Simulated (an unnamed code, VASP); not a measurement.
# Two plane-wave programs on CdTe

```
Cd Te
1.0
     0.00097    3.32886    3.32359
     3.31808    3.32954    0.00020
    -3.27228    6.61461   -3.28095
Cd Te
2 2
Direct
  0.50095 0.49926 0.50101
  0.99825 0.00020 0.00081
  0.12645 0.12484 0.62425
  0.62435 0.62570 0.12393
```

Change from the starting cell: cell x2, atoms moved at random (sigma 0.05 Å) and cell strained at random (1.5 %), then relaxed without symmetry.

Alike in both runs: functional PBE; k mesh 4 × 4 × 4; occupations gaussian, width 0.1 eV; no spin polarisation.

The unnamed code relaxed the structure, and its values are those at the end. VASP's run is a single point on that final structure, the one shown.

```csv
,VASP,unnamed code
version,VASP 6.6.1,unnamed code
potentials or method,"VASP PAW PBE potentials, release 64 (Cd, Te), cutoff 520 eV","scalar-relativistic, plane waves, PAW"
valence electrons in the cell,36,72
```

```tsv
	VASP	unnamed code	unnamed code less VASP
gap on the k mesh at the Fermi level (eV)	0.54	0.54	+0.003
least direct gap on the mesh (eV)	0.54	0.54	+0.003
pressure (GPa)	0.1	0.0	-0.10
rms of the force components (eV/Å)	0.010	0.010	0.0000
```

The functional is the same, so the differences come from potentials, cutoffs and numerics. VASP's potentials hold 36 valence electrons a cell and the unnamed code's 72, so a difference there can come from the potentials and not from the codes.

Spin-orbit coupling is off throughout.

Time and hardware:

- unnamed code: 172 s of wall time on 1 thread of an Intel Xeon at 2.5 GHz (Skylake/Cascade Lake), started by `dft run input.yaml --threads 1 --pin off --max-ram 2560MiB --backend cpu --events-out ev --progress --plain --runs-dir out`.

Each time is that of a single run on a host shared with other jobs, which can slow it. The unnamed code's time covers its whole relaxation, of 4 steps. The unnamed code was a development build.
